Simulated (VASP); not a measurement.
# LiH (P3m1) in VASP: notebook

Runs on LiH. Level: PBEsol. Tasks: single point.

All numbers are computed with VASP 6.6.1; they aren't measurements. Logs are shortened: lines on timing, memory, paths and dates and some standing lists are left out, and cuts for length are marked.

### Step 1. The cell of the first run

The structure is trigonal, space group P3m1 (No. 156). The conventional cell has a = 2.814 Å, b = 2.814 Å, c = 14.784 Å, α = 90.00°, β = 90.00°, γ = 120.00°. Li (site symmetry 3m) has 6 H at 1.99 Å within 2.6 Å. Li (site symmetry 3m) has 6 H at 1.99 Å within 2.6 Å. Within 2.6 Å of Li (site symmetry 3m) lie 6 H at 1.99 Å. Within 2.6 Å of Li (site symmetry 3m) lie 6 H at 1.99 Å. Li (site symmetry 3m) has 6 H at 1.99 Å within 2.6 Å. Within 2.7 Å of Li (site symmetry 3m) lie 6 H at 1.99 to 2.69 Å. H (site symmetry 3m) has 6 Li at 1.99 Å within 2.6 Å. H (site symmetry 3m) has 6 Li at 1.99 Å within 2.6 Å.

### Step 2. Single point, PBEsol (the distance across one plane changed)

INCAR reads:

```
SYSTEM = LiH
  ALGO = Normal
  EDIFF = 1E-6
  ENCUT = 520
  GGA = PS
  ISIF = 2
  ISMEAR = 0
  LASPH = .TRUE.
  LCHARG = .FALSE.
  LREAL = .FALSE.
  LWAVE = .FALSE.
  NBANDS = 24
  NELM = 60
  PREC = Accurate
  SIGMA = 0.05
```

KPOINTS reads:

```
k-points
0
G
  9 9 2
  0 0 0
```

POSCAR reads:

```
LiH
1.0
    1.9895719486     -1.9895719486      0.0000000000
    1.9895719486      0.0000000000     -1.9895719486
    8.5356380634      8.5356380634      8.5356380634
Li H
6 6
Direct
    1.0000000000      0.0000000000      0.3496350127
    0.3333333333      0.3333333333      0.1942416737
    0.6666666667      0.6666666667      0.5050283517
    1.0000000000      1.0000000000      0.8158150297
    0.3333333333      0.3333333333      0.6604216907
    0.6666666667      0.6666666667      0.0388483347
    0.6666666667      0.6666666667      0.2719383432
    0.0000000000      0.0000000000      0.1165450042
    0.3333333333      0.3333333333      0.4273316822
    0.6666666667      0.6666666667      0.7381183602
    1.0000000000      1.0000000000      0.5827250212
    0.3333333333      0.3333333333      0.8935116992
```

Potentials or basis: VASP PAW PBE potentials, release 64 (Li_sv, H).

Command:

```console
cat potpaw_PBE.64/Li_sv/POTCAR potpaw_PBE.64/H/POTCAR > POTCAR
mpirun -np 1 vasp_std > vasp.out
```

OUTCAR:

```text
SYSTEM = LiH
   EDIFF = 1E-6
   ENCUT = 520
   GGA = PS
   ISIF = 2
   ISMEAR = 0
   LASPH = .TRUE.
   LREAL = .FALSE.
   NELM = 60
   PREC = Accurate

 ion  position               nearest neighbor table
   1  0.000  0.000  0.350-
   2  0.333  0.333  0.194-
   3  0.667  0.667  0.505-
   4  0.000  0.000  0.816-
   5  0.333  0.333  0.660-
   6  0.667  0.667  0.039-
   7  0.667  0.667  0.272-
   8  0.000  0.000  0.117-
   9  0.333  0.333  0.427-
  10  0.667  0.667  0.738-
  11  0.000  0.000  0.583-
  12  0.333  0.333  0.894-

  LATTYP: Found a hexagonal cell.
 ALAT       =     2.8136796330
 C/A-ratio  =     5.2543859746

  Lattice vectors:

 A1 = (  -1.9895719486,   0.0000000000,   1.9895719486)
 A2 = (   1.9895719486,  -1.9895719486,  -0.0000000000)
 A3 = (   8.5356380634,   8.5356380634,   8.5356380634)

Analysis of symmetry for initial positions (statically):
=====================================================================
 Subroutine PRICEL returns:
 Original cell was already a primitive cell.

 Routine SETGRP: Setting up the symmetry group for a
 hexagonal supercell.

 Subroutine GETGRP returns: Found  6 space group operations
 (whereof  6 operations were pure point group operations)
 out of a pool of 24 trial point group operations.

The static configuration has the point symmetry C_3v.

Analysis of symmetry for dynamics (positions and initial velocities):
=====================================================================
 Subroutine PRICEL returns:
 Original cell was already a primitive cell.

 Routine SETGRP: Setting up the symmetry group for a
 hexagonal supercell.

 Subroutine GETGRP returns: Found  6 space group operations
 (whereof  6 operations were pure point group operations)
 out of a pool of 24 trial point group operations.

The dynamic configuration has the point symmetry C_3v.

 Subroutine INISYM returns: Found  6 space group operations
 (whereof  6 operations are pure point group operations),
 and found     1 'primitive' translations

----------------------------------------------------------------------------------------

                                     Primitive cell

  volume of cell :     101.3623

  direct lattice vectors                    reciprocal lattice vectors
     1.989571949 -1.989571949  0.000000000     0.167540226 -0.335080451  0.167540226
     1.989571949  0.000000000 -1.989571949     0.167540226  0.167540226 -0.335080451
     8.535638063  8.535638063  8.535638063     0.039051953  0.039051953  0.039051953

  length of vectors
     2.813679633  2.813679633 14.784158801     0.410388064  0.410388064  0.067639966

  position of ions in fractional coordinates (direct lattice)
     0.000000000  0.000000000  0.349635013
     0.333333333  0.333333333  0.194241674
     0.666666667  0.666666667  0.505028352
     0.000000000  0.000000000  0.815815030
     0.333333333  0.333333333  0.660421691
     0.666666667  0.666666667  0.038848335
     0.666666667  0.666666667  0.271938343
     0.000000000  0.000000000  0.116545004
     0.333333333  0.333333333  0.427331682
     0.666666667  0.666666667  0.738118360
     0.000000000  0.000000000  0.582725021
     0.333333333  0.333333333  0.893511699

  ion indices of the primitive-cell ions
   primitive index   ion index
                 1           1
                 2           2
                 3           3
                 4           4
                 5           5
                 6           6
                 7           7
                 8           8
                 9           9
                10          10
                11          11
                12          12

----------------------------------------------------------------------------------------

 KPOINTS: k-points

Automatic generation of k-mesh.
 Grid dimensions read from file:
 generate k-points for:    9    9    2

 Generating k-lattice:

  Cartesian coordinates                     Fractional coordinates (reciprocal lattice)
     0.018615581 -0.037231161  0.018615581     0.111111111  0.000000000  0.000000000
     0.018615581  0.018615581 -0.037231161     0.000000000  0.111111111  0.000000000
     0.019525976  0.019525976  0.019525976     0.000000000  0.000000000  0.500000000

  Length of vectors
     0.045598674  0.045598674  0.033819983

  Shift w.r.t. Gamma in fractional coordinates (k-lattice)
     0.000000000  0.000000000  0.000000000

 Subroutine IBZKPT returns following result:
 ===========================================

 Found     24 irreducible k-points:

 Following reciprocal coordinates:
            Coordinates               Weight
  0.000000  0.000000  0.000000      1.000000
  0.111111  0.000000  0.000000      6.000000
  0.222222  0.000000  0.000000      6.000000
  0.333333  0.000000  0.000000      6.000000
  0.444444  0.000000  0.000000      6.000000
  0.222222  0.111111 -0.000000      6.000000
[... 16 lines left out ...]
 -0.444444  0.222222  0.500000     12.000000
 -0.333333  0.333333  0.500000      2.000000
   k-points           NKPTS =     24   k-points in BZ     NKDIM =     24   number of bands    NBANDS=     24
   number of dos      NEDOS =    301   number of ions     NIONS =     12
   total plane-waves  NPLWV =  64512
   dimension x,y,z NGX =    24 NGY =   24 NGZ =  112
   dimension x,y,z NGXF=    48 NGYF=   48 NGZF=  224
   ions per type =               6   6
   NGX,Y,Z   is equivalent  to a cutoff of  14.18, 14.18, 12.59 a.u.
   NGXF,Y,Z  is equivalent  to a cutoff of  28.36, 28.36, 25.19 a.u.
 SYSTEM =  LiH
   PREC   = accura    normal or accurate (medium, high low for compatibility)
   ISTART =      0    job   : 0-new  1-cont  2-samecut
   ICHARG =      2    charge: 1-file 2-atom 10-const
   ISPIN  =      1    spin polarized calculation?
   LNONCOLLINEAR =      F non collinear calculations
   LSORBIT =      F    spin-orbit coupling
   LASPH  =      T    aspherical Exc in radial PAW
   ENCUT  =  520.0 eV  38.22 Ry    6.18 a.u.   5.23  5.23 27.49*2*pi/ulx,y,z
   NELM   =     60;   NELMIN=  2; NELMDL= -5     # of ELM steps
   EDIFF  = 0.1E-05   stopping-criterion for ELM
   LREAL  =      F    real-space projection
   EDIFFG = 0.1E-04   stopping-criterion for IOM
   NSW    =      0    number of steps for IOM
   IBRION =     -1    ionic relax: 0-MD 1-quasi-New 2-CG
   NFREE  =      0    steps in history (QN), initial steepest desc. (CG)
   ISIF   =      2    stress and relaxation
   ISYM   =      2    0-nonsym 1-usesym 2-fastsym
   POTIM  = 0.5000    time-step for ionic-motion
   TEBEG  =    0.0;   TEEND  =   0.0 temperature during run
   PSTRESS=    0.0 pullay stress
   NELECT =      24.0000    total number of electrons
   NUPDOWN=      -1.0000    fix difference up-down
   EMIN   =  10.00;   EMAX   =-10.00  energy-range for DOS
   EFERMI =   0.00;   METHOD = LEGACY
   ISMEAR =     0;   SIGMA  =   0.05  broadening in eV -4-tet -1-fermi 0-gaus
   EFERMI_NEDOS =   21; number of points for ismear=-14 and -15
   IALGO  =     38    algorithm
   IMIX   =      4    mixing-type and parameters
     AMIX     =   0.40;   BMIX     =  1.00
     AMIX_MAG =   1.60;   BMIX_MAG =  1.00
  volume/ion in A,a.u.               =       8.45        57.00
  Fermi-wavevector in a.u.,A,eV,Ry     =   1.012791  1.913897 13.956110  1.025745
  Thomas-Fermi vector in A             =   2.145921
   LORBIT       =      0    0 simple, 1 ext, 2 COOP (PROOUT), +10 PAW based schemes
   GGA     = PS    functional components
   LHFCALC =     F    Hartree Fock is set to
   AEXX    =    0.0000 exact exchange contribution
   IVDW    =     0    specifies the selected vdW correction
   LEPSILON=     F    determine dielectric tensor
   LRPA    =     F    only Hartree local field effects (RPA)
 non-spin polarized calculation
 Gauss-broadening in eV      SIGMA  =   0.05
  energy-cutoff  :      520.00
  volume of cell :      101.36
 maximum number of plane-waves:      2748
 NGX is ok and might be reduce to    24

 number of electron      23.9999995 magnetization

 Free energy of the ion-electron system (eV)
  ---------------------------------------------------
  ext. energy  EPLUGINS =         0.00000000
  ---------------------------------------------------
  free energy    TOTEN  =       -35.86463762 eV

  energy without entropy =      -35.86463762  energy(sigma->0) =      -35.86463762

 E-fermi :   1.1971     XC(G=0):  -8.4383

 val. band max:        0.9263036113   @ k =  -0.3333   0.3333   0.0000
 cond. band min:       2.3772160510   @ k =  -0.4444   0.1111  -0.0000
 fundamental gap:      1.4509124397
 Fermi energy:         1.1971307779

 k-point     1 :       0.0000    0.0000    0.0000
  band No.  band energies     occupation
      1     -45.1548      2.00000
      2     -44.7129      2.00000
      3     -44.1832      2.00000
      4     -43.6627      2.00000
      5     -43.1388      2.00000
      6     -42.5167      2.00000
[... 16 lines left out ...]
     23      15.6072      0.00000
     24      15.7345      0.00000

 k-point     2 :       0.1111    0.0000    0.0000
  band No.  band energies     occupation
      1     -45.1510      2.00000
      2     -44.7088      2.00000
      3     -44.1792      2.00000
      4     -43.6586      2.00000
      5     -43.1347      2.00000
      6     -42.5128      2.00000
[... 16 lines left out ...]
     23      14.5204      0.00000
     24      14.7735      0.00000
[... 565 lines left out ...]
     23       8.5446      0.00000
     24       9.2735      0.00000

 k-point    24 :      -0.3333    0.3333    0.5000
  band No.  band energies     occupation
      1     -45.1178      2.00000
      2     -44.6733      2.00000
      3     -44.1436      2.00000
      4     -43.6230      2.00000
      5     -43.0992      2.00000
      6     -42.4777      2.00000
[... 16 lines left out ...]
     23       7.3751      0.00000
     24       7.8877      0.00000

------------------------ aborting loop because EDIFF is reached ----------------------------------------

  FORCE on cell =-STRESS in cart. coord.  units (eV):
  Direction    XX          YY          ZZ          XY          YZ          ZX
  --------------------------------------------------------------------------------------
  -------------------------------------------------------------------------------------
  Total       -0.7736953     -0.7736953     -0.7736953     -1.4782285     -1.4782285     -1.4782285
  in kB      -12.2293678    -12.2293678    -12.2293678    -23.3655287    -23.3655287    -23.3655287
  external PRESSURE =     -12.2293678 kB  Pullay stress =       0.0000000 kB

 VOLUME and BASIS-vectors are now :
 -----------------------------------------------------------------------------
  energy-cutoff  :      520.00
  volume of cell :      101.36
      direct lattice vectors                 reciprocal lattice vectors
     1.989571949 -1.989571949  0.000000000     0.167540226 -0.335080451  0.167540226
     1.989571949  0.000000000 -1.989571949     0.167540226  0.167540226 -0.335080451
     8.535638063  8.535638063  8.535638063     0.039051953  0.039051953  0.039051953

 POSITION                                       TOTAL-FORCE (eV/Angst)
 -----------------------------------------------------------------------------------
      2.98436      2.98436      2.98436         0.131964      0.131964      0.131964
      2.98436      0.99479      0.99479         0.138683      0.138683      0.138683
      6.96350      2.98436      2.98436         0.133230      0.133230      0.133230
      6.96350      6.96350      6.96350         0.369226      0.369226      0.369226
      6.96350      4.97393      4.97393         0.141250      0.141250      0.141250
      2.98436     -0.99479     -0.99479        -0.635891     -0.635891     -0.635891
      4.97393      0.99479      0.99479        -0.138343     -0.138343     -0.138343
      0.99479      0.99479      0.99479        -0.164804     -0.164804     -0.164804
      4.97393      2.98436      2.98436        -0.132457     -0.132457     -0.132457
      8.95307      4.97393      4.97393        -0.125760     -0.125760     -0.125760
      4.97393      4.97393      4.97393        -0.130289     -0.130289     -0.130289
      8.95307      6.96350      6.96350         0.413192      0.413192      0.413192
 -----------------------------------------------------------------------------------
    total drift:                                0.000173      0.000173      0.000173

  FREE ENERGIE OF THE ION-ELECTRON SYSTEM (eV)
  ---------------------------------------------------
  free  energy   TOTEN  =       -35.8646376184 eV

  energy  without entropy=      -35.8646376184  energy(sigma->0) =      -35.86463762
```

It took 83 s on 1 thread of Oxide Virtual Turin-like, shared host; peak memory 0.2 GiB.

Results:

| Property | Result |
| --- | --- |
| Free energy | -35.8646 eV |
| Largest force | 1.101 eV/Å |
| Band gap on the k mesh | 1.45 eV (least direct gap 1.53 eV) |

Forces in eV/Å, atoms in the order of the input:
```
Li   0.132  0.132  0.132
Li   0.139  0.139  0.139
Li   0.133  0.133  0.133
Li   0.369  0.369  0.369
Li   0.141  0.141  0.141
Li  -0.636 -0.636 -0.636
H   -0.138 -0.138 -0.138
H   -0.165 -0.165 -0.165
H   -0.132 -0.132 -0.132
H   -0.126 -0.126 -0.126
H   -0.130 -0.130 -0.130
H    0.413  0.413  0.413
```

Levels at points of the mesh, in eV from the valence-band top:
| k point | band 9 | band 10 | band 11 | band 12 | band 13 | band 14 | band 15 | band 16 |
| --- | --- | --- | --- | --- | --- | --- | --- | --- |
| (0.00, 0.00, 0.00) | -5.71 | -4.95 | -4.23 | -3.19 | 2.00 | 4.66 | 5.73 | 9.39 |
| (0.00, 0.00, 0.50) | -5.67 | -5.03 | -4.15 | -3.23 | 2.09 | 4.17 | 6.86 | 7.76 |

Caveat: the cell differs from its parent crystal (the distance across one plane changed); the cutoff is under 1.25 times the usual one of these potentials, so pressure, stress and relaxed cells hold a basis-set (Pulay) error; the PAW data sets were made with another functional, which shifts forces and pressure a little.

### Step 3. Single point, PBEsol (the distance across one plane changed)

INCAR reads:

```
SYSTEM = LiH
PREC = Accurate
ENCUT = 520
EDIFF = 1E-6
ISMEAR = 0
SIGMA = 0.05
LREAL = .False.
LASPH = .True.
NELM = 60
ALGO = Normal
ISIF = 2
LWAVE = .False.
LCHARG = .True.
GGA = PS
LELF = .True.
LVHAR = .True.
NBANDS = 24
```

KPOINTS reads:

```
regular mesh
0
Gamma
  9 9 2
  0 0 0
```

POSCAR reads:

```
LiH
1.0
    1.9895719486     -1.9895719486      0.0000000000
    1.9895719486      0.0000000000     -1.9895719486
    8.8243131980      8.8243131980      8.8243131980
Li H
6 6
Direct
    1.0000000000      0.0000000000      0.3381971895
    0.3333333333      0.3333333333      0.1878873275
    0.6666666667      0.6666666667      0.4885070515
    1.0000000000      1.0000000000      0.7891267755
    0.3333333333      0.3333333333      0.6388169135
    0.6666666667      0.6666666667      0.0375774655
    0.6666666667      0.6666666667      0.2630422585
    0.0000000000      0.0000000000      0.1127323965
    0.3333333333      0.3333333333      0.4133521205
    0.6666666667      0.6666666667      0.7139718445
    1.0000000000      1.0000000000      0.5636619825
    0.3333333333      0.3333333333      0.8642817065
```

Potentials or basis: VASP PAW PBE potentials, release 64 (Li_sv, H).

Command:

```console
cat potpaw_PBE.64/Li_sv/POTCAR potpaw_PBE.64/H/POTCAR > POTCAR
mpirun -np 1 vasp_std > vasp.out
```

It took 2.5 min on 1 thread of Oxide Virtual Turin-like, shared host; peak memory 0.21 GiB.

Results (log left out):

```yaml
Free_energy: -35.2429 eV
Largest_force: 0.881 eV/Å
Band_gap_on_the_k_mesh: 0.28 eV (least direct gap 0.62 eV)
```

Forces in eV/Å, atoms in the order of the input:
```
Li   0.170  0.170  0.170
Li   0.184  0.184  0.184
Li   0.170  0.170  0.170
Li   0.429  0.429  0.429
Li   0.182  0.182  0.182
Li  -0.509 -0.509 -0.509
H   -0.182 -0.182 -0.182
H   -0.245 -0.245 -0.245
H   -0.171 -0.171 -0.171
H   -0.161 -0.161 -0.161
H   -0.167 -0.167 -0.167
H    0.300  0.300  0.300
```

Levels at points of the mesh, in eV from the valence-band top:
```
           k point  band 8  band 9  band 10  band 11  band 12  band 13  band 14  band 15  band 16  band 17
(0.00, 0.00, 0.00)   -7.14   -6.32    -5.50    -4.59    -3.29     0.28     3.66     4.94     8.23     8.95
(0.00, 0.00, 0.50)   -7.14   -6.31    -5.52    -4.56    -3.32     0.32     3.37     5.81     6.75    10.76
```

Caveat: the cell differs from its parent crystal (the distance across one plane changed); the cutoff is under 1.25 times the usual one of these potentials, so pressure, stress and relaxed cells hold a basis-set (Pulay) error; the PAW data sets were made with another functional, which shifts forces and pressure a little.

### Step 4. Single point, PBEsol (the distance across one plane changed)

INCAR reads:

```
ALGO = Fast
EDIFF = 1E-6
ENCUT = 520
GGA = PS
ISIF = 2
ISMEAR = 0
LASPH = True
LCHARG = False
LREAL = False
LWAVE = False
NBANDS = 24
NELM = 60
PREC = Accurate
SIGMA = 0.05
```

KPOINTS reads:

```
k-points
0
Gamma
  9 9 2
```

POSCAR reads:

```
LiH
1.0
    1.9895719486     -1.9895719486      0.0000000000
    1.9895719486      0.0000000000     -1.9895719486
    9.1129883326      9.1129883326      9.1129883326
Li H
6 6
Direct
    1.0000000000      0.0000000000      0.3274840057
    0.3333333333      0.3333333333      0.1819355587
    0.6666666667      0.6666666667      0.4730324526
    1.0000000000      1.0000000000      0.7641293466
    0.3333333333      0.3333333333      0.6185808996
    0.6666666667      0.6666666667      0.0363871117
    0.6666666667      0.6666666667      0.2547097822
    0.0000000000      0.0000000000      0.1091613352
    0.3333333333      0.3333333333      0.4002582292
    0.6666666667      0.6666666667      0.6913551231
    1.0000000000      1.0000000000      0.5458066761
    0.3333333333      0.3333333333      0.8369035701
```

Command:

```console
cat potpaw_PBE.64/Li_sv/POTCAR potpaw_PBE.64/H/POTCAR > POTCAR
mpirun -np 1 vasp_std > vasp.out
```

Wall time 5.5 min (1 thread of Oxide Virtual Turin-like, shared host); peak memory 0.22 GiB.

Results (log left out):

| Item | Value |
| --- | --- |
| Free energy | -34.8139 eV |
| Largest force | 0.631 eV/Å |
| Band gap on the k mesh | zero (bands 12 and 13 overlap by 0.57 eV) |

Forces in eV/Å, atoms in the order of the input:
```
Li   0.181  0.181  0.181
Li   0.229  0.229  0.229
Li   0.172  0.172  0.172
Li   0.364  0.364  0.364
Li   0.171  0.171  0.171
Li  -0.203 -0.203 -0.203
H   -0.186 -0.186 -0.186
H   -0.252 -0.252 -0.252
H   -0.174 -0.174 -0.174
H   -0.186 -0.186 -0.186
H   -0.172 -0.172 -0.172
H    0.056  0.056  0.056
```

Levels at points of the mesh, in eV from the Fermi level:
```
           k point  band 10  band 11  band 12  band 13  band 14  band 15
(0.00, 0.00, 0.00)    -5.52    -4.57    -3.08    -0.48     3.45     4.73
(0.00, 0.00, 0.50)    -5.54    -4.55    -3.09    -0.45     3.23     5.52
```

Caveat: the cell differs from its parent crystal (the distance across one plane changed); the cutoff is under 1.25 times the usual one of these potentials, so pressure, stress and relaxed cells hold a basis-set (Pulay) error; the PAW data sets were made with another functional, which shifts forces and pressure a little.

### Step 5. The runs side by side

```tsv
cell	gap on the mesh (eV)	largest force (eV/Å)
a = 2.814, b = 2.814, c = 14.784 Å, angles 90.0, 90.0, 60.0°, 12 atoms	1.45	1.10
a = 2.814, b = 2.814, c = 15.284 Å, angles 90.0, 90.0, 60.0°, 12 atoms	0.28	0.88
a = 2.814, b = 2.814, c = 15.784 Å, angles 90.0, 90.0, 60.0°, 12 atoms	none	0.63
```

Alike in all rows: task single point; level PBEsol; potentials or basis VASP PAW PBE potentials, release 64 (Li_sv, H); no spin polarisation; k mesh 9 × 9 × 2; cutoff (eV) 520; smearing gaussian 0.05 eV.

Caveats: the cutoff is under 1.25 times the usual one of these potentials, so pressure, stress and relaxed cells hold a basis-set (Pulay) error; the PAW data sets were made with another functional, which shifts forces and pressure a little.

Absolute energies hang on the potentials; compare differences alone.

The gap in the log of VASP goes by the Fermi energy; the results here count the filled bands.